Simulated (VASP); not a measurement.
# NbC (Fm-3m) in VASP: notebook

NbC is run at these levels: BHLYP; tasks: single point.

All numbers are computed with VASP 6.6.1; they aren't measurements. Logs are shortened: lines on timing, memory, paths and dates and some standing lists are left out, and cuts for length are marked.

### 1 The cell of the first run

Symmetry: Fm-3m, No. 225, cubic system. The conventional cell has a = 4.528 Å, b = 4.528 Å, c = 4.528 Å, α = 90.00°, β = 90.00°, γ = 90.00°. Within 3.0 Å of Nb (site symmetry m-3m) lie 6 C at 2.26 Å. C (site symmetry m-3m) has 6 Nb at 2.26 Å within 3.0 Å.

### 2 Single point, BHLYP

POSCAR reads:

```
NbC
1.0
    0.0000000000      2.2639553458      2.2639553458
    2.2639553458      0.0000000000      2.2639553458
    2.2639553458      2.2639553458      0.0000000000
Nb C
1 1
Direct
    0.0000000000      0.0000000000      0.0000000000
    0.5000000000      0.5000000000      0.5000000000
```

INCAR.step1 reads:

```
SYSTEM = NbC
  PREC = Accurate
  ENCUT = 520
  EDIFF = 1E-5
  ISMEAR = -1
  SIGMA = 0.05
  LREAL = .FALSE.
  LASPH = .TRUE.
  NELM = 120
  ALGO = Normal
  ISIF = 2
  LWAVE = .TRUE.
  NBANDS = 16
  GGA = PE
  GGA_COMPAT = .FALSE.
```

INCAR.step2 reads:

```
SYSTEM = NbC
  PREC = Accurate
  ENCUT = 520
  EDIFF = 1E-6
  ISMEAR = -1
  SIGMA = 0.05
  LREAL = .FALSE.
  LASPH = .TRUE.
  NELM = 120
  ALGO = Normal
  ISIF = 2
  LWAVE = .FALSE.
  LCHARG = .TRUE.
  GGA = B5
  LHFCALC = .TRUE.
  AEXX = 0.5
  ALDAX = 0.5
  AGGAX = 0.5
  AGGAC = 1.0
  ALDAC = 0.0
  PRECFOCK = Normal
  LELF = .TRUE.
  LVHAR = .TRUE.
  NBANDS = 16
  ISTART = 1
  GGA_COMPAT = .FALSE.
```

KPOINTS reads:

```
regular mesh
0
G
  5 5 5
  0 0 0
```

Potentials or basis: VASP PAW PBE potentials, release 64 (Nb_sv, C).

Started as:

```
$ cat potpaw_PBE.64/Nb_sv/POTCAR potpaw_PBE.64/C/POTCAR > POTCAR
$ cp INCAR.step1 INCAR
$ mpirun -np 1 vasp_std > vasp.out
$ cp INCAR.step2 INCAR
$ mpirun -np 1 vasp_std > vasp.out
```

OUTCAR:

```text
SYSTEM = NbC
   PREC = Accurate
   ENCUT = 520
   EDIFF = 1E-6
   ISMEAR = -1
   LREAL = .FALSE.
   LASPH = .TRUE.
   NELM = 120
   ISIF = 2
   GGA = B5
   LHFCALC = .TRUE.
   AEXX = 0.5
   PRECFOCK = Normal
   ISTART = 1

 ion  position               nearest neighbor table
   1  0.000  0.000  0.000-   2 2.26   2 2.26   2 2.26   2 2.26   2 2.26   2 2.26
   2  0.500  0.500  0.500-   1 2.26   1 2.26   1 2.26   1 2.26   1 2.26   1 2.26

  LATTYP: Found a face centered cubic cell.
 ALAT       =     4.5279106916

  Lattice vectors:

 A1 = (   0.0000000000,   2.2639553458,   2.2639553458)
 A2 = (   2.2639553458,   0.0000000000,   2.2639553458)
 A3 = (   2.2639553458,   2.2639553458,   0.0000000000)

Analysis of symmetry for initial positions (statically):
=====================================================================
 Subroutine PRICEL returns:
 Original cell was already a primitive cell.

 Routine SETGRP: Setting up the symmetry group for a
 face centered cubic supercell.

 Subroutine GETGRP returns: Found 48 space group operations
 (whereof 48 operations were pure point group operations)
 out of a pool of 48 trial point group operations.

The static configuration has the point symmetry O_h .

Analysis of symmetry for dynamics (positions and initial velocities):
=====================================================================
 Subroutine PRICEL returns:
 Original cell was already a primitive cell.

 Routine SETGRP: Setting up the symmetry group for a
 face centered cubic supercell.

 Subroutine GETGRP returns: Found 48 space group operations
 (whereof 48 operations were pure point group operations)
 out of a pool of 48 trial point group operations.

The dynamic configuration has the point symmetry O_h .

 Subroutine INISYM returns: Found 48 space group operations
 (whereof 48 operations are pure point group operations),
 and found     1 'primitive' translations

----------------------------------------------------------------------------------------

                                     Primitive cell

  volume of cell :      23.2078

  direct lattice vectors                    reciprocal lattice vectors
     0.000000000  2.263955346  2.263955346    -0.220852413  0.220852413  0.220852413
     2.263955346  0.000000000  2.263955346     0.220852413 -0.220852413  0.220852413
     2.263955346  2.263955346  0.000000000     0.220852413  0.220852413 -0.220852413

  length of vectors
     3.201716355  3.201716355  3.201716355     0.382527599  0.382527599  0.382527599

  position of ions in fractional coordinates (direct lattice)
     0.000000000  0.000000000  0.000000000
     0.500000000  0.500000000  0.500000000

  ion indices of the primitive-cell ions
   primitive index   ion index
                 1           1
                 2           2

----------------------------------------------------------------------------------------

 KPOINTS: regular mesh

Automatic generation of k-mesh.
 Grid dimensions read from file:
 generate k-points for:    5    5    5

 Generating k-lattice:

  Cartesian coordinates                     Fractional coordinates (reciprocal lattice)
    -0.044170483  0.044170483  0.044170483     0.200000000  0.000000000  0.000000000
     0.044170483 -0.044170483  0.044170483     0.000000000  0.200000000  0.000000000
     0.044170483  0.044170483 -0.044170483     0.000000000  0.000000000  0.200000000

  Length of vectors
     0.076505520  0.076505520  0.076505520

  Shift w.r.t. Gamma in fractional coordinates (k-lattice)
     0.000000000  0.000000000  0.000000000

 Subroutine IBZKPT returns following result:
 ===========================================

 Found     10 irreducible k-points:

 Following reciprocal coordinates:
            Coordinates               Weight
  0.000000  0.000000  0.000000      1.000000
  0.200000  0.000000  0.000000      8.000000
  0.400000  0.000000  0.000000      8.000000
  0.200000  0.200000  0.000000      6.000000
  0.400000  0.200000  0.000000     24.000000
 -0.400000  0.200000  0.000000     24.000000
 -0.200000  0.200000  0.000000     12.000000
  0.400000  0.400000  0.000000      6.000000
 -0.400000  0.400000  0.000000     12.000000
 -0.400000  0.400000  0.200000     24.000000
   k-points           NKPTS =     10   k-points in BZ     NKDIM =    125   number of bands    NBANDS=     16
   number of dos      NEDOS =    301   number of ions     NIONS =      2
   total plane-waves  NPLWV =  13824
   dimension x,y,z NGX =    24 NGY =   24 NGZ =   24
   dimension x,y,z NGXF=    48 NGYF=   48 NGZF=   48
   ions per type =               1   1
   NGX,Y,Z   is equivalent  to a cutoff of  12.46, 12.46, 12.46 a.u.
   NGXF,Y,Z  is equivalent  to a cutoff of  24.92, 24.92, 24.92 a.u.
 SYSTEM =  NbC
   PREC   = accura    normal or accurate (medium, high low for compatibility)
   ISTART =      1    job   : 0-new  1-cont  2-samecut
   ICHARG =      0    charge: 1-file 2-atom 10-const
   ISPIN  =      1    spin polarized calculation?
   LNONCOLLINEAR =      F non collinear calculations
   LSORBIT =      F    spin-orbit coupling
   LASPH  =      T    aspherical Exc in radial PAW
   ENCUT  =  520.0 eV  38.22 Ry    6.18 a.u.   5.95  5.95  5.95*2*pi/ulx,y,z
   NELM   =    120;   NELMIN=  2; NELMDL=  0     # of ELM steps
   EDIFF  = 0.1E-05   stopping-criterion for ELM
   LREAL  =      F    real-space projection
   EDIFFG = 0.1E-04   stopping-criterion for IOM
   NSW    =      0    number of steps for IOM
   IBRION =     -1    ionic relax: 0-MD 1-quasi-New 2-CG
   NFREE  =      0    steps in history (QN), initial steepest desc. (CG)
   ISIF   =      2    stress and relaxation
   ISYM   =      3    0-nonsym 1-usesym 2-fastsym
   POTIM  = 0.5000    time-step for ionic-motion
   TEBEG  =    0.0;   TEEND  =   0.0 temperature during run
   PSTRESS=    0.0 pullay stress
   NELECT =      17.0000    total number of electrons
   NUPDOWN=      -1.0000    fix difference up-down
   EMIN   =  10.00;   EMAX   =-10.00  energy-range for DOS
   EFERMI =   0.00;   METHOD = LEGACY
   ISMEAR =    -1;   SIGMA  =   0.05  broadening in eV -4-tet -1-fermi 0-gaus
   EFERMI_NEDOS =   21; number of points for ismear=-14 and -15
   IALGO  =     38    algorithm
   IMIX   =      1    mixing-type and parameters
     AMIX     =   0.40;   BMIX     =  1.00
     AMIX_MAG =   1.60;   BMIX_MAG =  1.00
  volume/ion in A,a.u.               =      11.60        78.31
  Fermi-wavevector in a.u.,A,eV,Ry     =   1.475752  2.788766 29.631353  2.177843
  Thomas-Fermi vector in A             =   2.590362
   LORBIT       =      0    0 simple, 1 ext, 2 COOP (PROOUT), +10 PAW based schemes
   GGA     = B5    functional components
   LHFCALC =     T    Hartree Fock is set to
   PRECFOCK=normal    Normal, Fast or Accurate (Low or Medium for compatibility)
   ENCUT4O =  -1.0   cutoff for four orbital integrals eV
   NKREDX  =     1    reduce k-point grid by
   NKREDY  =     1    reduce k-point grid by
   NKREDZ  =     1    reduce k-point grid by
   AEXX    =    0.5000 exact exchange contribution
   HFSCREEN=    0.0000 screening length (either q_TF or 0.3 A-1)
   HFSCREENC=   0.0000 screening length for correlation (either q_TF or 0.3 A-1)
   ENCUTFOCK=  -1.0 apply spherical cutoff to Coloumb kernel
   IVDW    =     0    specifies the selected vdW correction
   LEPSILON=     F    determine dielectric tensor
   LRPA    =     F    only Hartree local field effects (RPA)
 non-spin polarized calculation
  energy-cutoff  :      520.00
  volume of cell :       23.21
 maximum number of plane-waves:       635
  NGX = 18; NGY = 18; NGZ = 18

 number of electron      16.9999998 magnetization

 Free energy of the ion-electron system (eV)
  ---------------------------------------------------
  ext. energy  EPLUGINS =         0.00000000
  ---------------------------------------------------
  free energy    TOTEN  =       -28.38786272 eV

  energy without entropy =      -28.38347670  energy(sigma->0) =      -28.38566971

 E-fermi :  12.7853     XC(G=0):  -6.6889

 val. band max:       11.8999655369   @ k =   0.2000   0.0000   0.0000
 cond. band min:      12.7979138463   @ k =   0.2000   0.0000   0.0000
 fundamental gap:      0.8979483094
 Fermi energy:        12.7853481254

 k-point     1 :       0.0000    0.0000    0.0000
  band No.  band energies     occupation
      1     -52.3348      2.00000
      2     -25.1772      2.00000
      3     -25.1745      2.00000
      4     -25.1532      2.00000
      5      -5.2675      2.00000
      6      10.2975      2.00000
[... 8 lines left out ...]
     15      24.8885      0.00000
     16      37.6262      0.00000

 k-point     2 :       0.2000    0.0000    0.0000
  band No.  band energies     occupation
      1     -52.2959      2.00000
      2     -25.5142      2.00000
      3     -25.2059      2.00000
      4     -25.1867      2.00000
      5      -4.1893      2.00000
      6       6.7383      2.00000
[... 8 lines left out ...]
     15      26.9391      0.00000
     16      33.5363      0.00000

 k-point     3 :       0.4000    0.0000    0.0000
  band No.  band energies     occupation
      1     -52.2322      2.00000
      2     -26.0378      2.00000
      3     -25.2521      2.00000
      4     -25.2331      2.00000
      5      -1.8308      2.00000
      6       3.0061      2.00000
[... 8 lines left out ...]
     15      28.3084      0.00000
     16      28.3106      0.00000

 k-point     4 :       0.2000    0.2000    0.0000
  band No.  band energies     occupation
      1     -52.2826      2.00000
      2     -25.4747      2.00000
      3     -25.2887      2.00000
      4     -25.2781      2.00000
      5      -4.0432      2.00000
      6       5.5975      2.00000
[... 8 lines left out ...]
     15      27.8669      0.00000
     16      32.7120      0.00000
[... 58 lines left out ...]
 k-point     8 :       0.4000    0.4000    0.0000
  band No.  band energies     occupation
      1     -52.1962      2.00000
      2     -25.9319      2.00000
      3     -25.4680      2.00000
      4     -25.4579      2.00000
      5      -3.5004      2.00000
      6       5.5463      2.00000
[... 8 lines left out ...]
     15      28.0873      0.00000
     16      32.3753      0.00000

 k-point     9 :      -0.4000    0.4000    0.0000
  band No.  band energies     occupation
      1     -52.1828      2.00000
      2     -25.9129      2.00000
      3     -25.6457      2.00000
      4     -25.4277      2.00000
      5      -3.0959      2.00000
      6       5.6921      2.00000
[... 8 lines left out ...]
     15      27.2877      0.00000
     16      29.9323      0.00000

 k-point    10 :      -0.4000    0.4000    0.2000
  band No.  band energies     occupation
      1     -52.1915      2.00000
      2     -25.8484      2.00000
      3     -25.6407      2.00000
      4     -25.4279      2.00000
      5      -2.6425      2.00000
      6       4.8076      2.00000
[... 8 lines left out ...]
     15      28.3443      0.00000
     16      28.4525      0.00000

------------------------ aborting loop because EDIFF is reached ----------------------------------------

  FORCE on cell =-STRESS in cart. coord.  units (eV):
  Direction    XX          YY          ZZ          XY          YZ          ZX
  --------------------------------------------------------------------------------------
  -------------------------------------------------------------------------------------
  Total       -1.8826858     -1.8826858     -1.8826858     -0.0000000     -0.0000000     -0.0000000
  in kB     -129.9735166   -129.9735166   -129.9735166     -0.0000000     -0.0000000     -0.0000000
  external PRESSURE =    -129.9735166 kB  Pullay stress =       0.0000000 kB

 VOLUME and BASIS-vectors are now :
 -----------------------------------------------------------------------------
  energy-cutoff  :      520.00
  volume of cell :       23.21
      direct lattice vectors                 reciprocal lattice vectors
     0.000000000  2.263955346  2.263955346    -0.220852413  0.220852413  0.220852413
     2.263955346  0.000000000  2.263955346     0.220852413 -0.220852413  0.220852413
     2.263955346  2.263955346  0.000000000     0.220852413  0.220852413 -0.220852413

 POSITION                                       TOTAL-FORCE (eV/Angst)
 -----------------------------------------------------------------------------------
      0.00000      0.00000      0.00000         0.000000      0.000000     -0.000000
      2.26396      2.26396      2.26396        -0.000000     -0.000000      0.000000
 -----------------------------------------------------------------------------------
    total drift:                               -0.000000      0.000000     -0.000000

  FREE ENERGIE OF THE ION-ELECTRON SYSTEM (eV)
  ---------------------------------------------------
  free  energy   TOTEN  =       -28.3878627176 eV

  energy  without entropy=      -28.3834767020  energy(sigma->0) =      -28.38566971
```

Run time: 18 min. Hardware: 1 thread of Oxide Virtual Turin-like, shared host; peak memory 0.12 GiB.

What came out:

```
Free energy            : -28.3879 eV
Pressure               : -13.0 GPa
Band gap on the k mesh : zero (an odd number of electrons rules out a gap without spin polarisation)
```

Caveat: the k points lie up to 0.48 Å⁻¹ apart, too coarse for converged energies and pressures of a metal; the PAW data sets were made with another functional, which shifts forces and pressure a little; an odd number of electrons without spin polarisation forces a metal; a magnetic or distorted state may lie lower.

[end of part 1 of 2]

The gap in the log of VASP goes by the Fermi energy; the results here count the filled bands.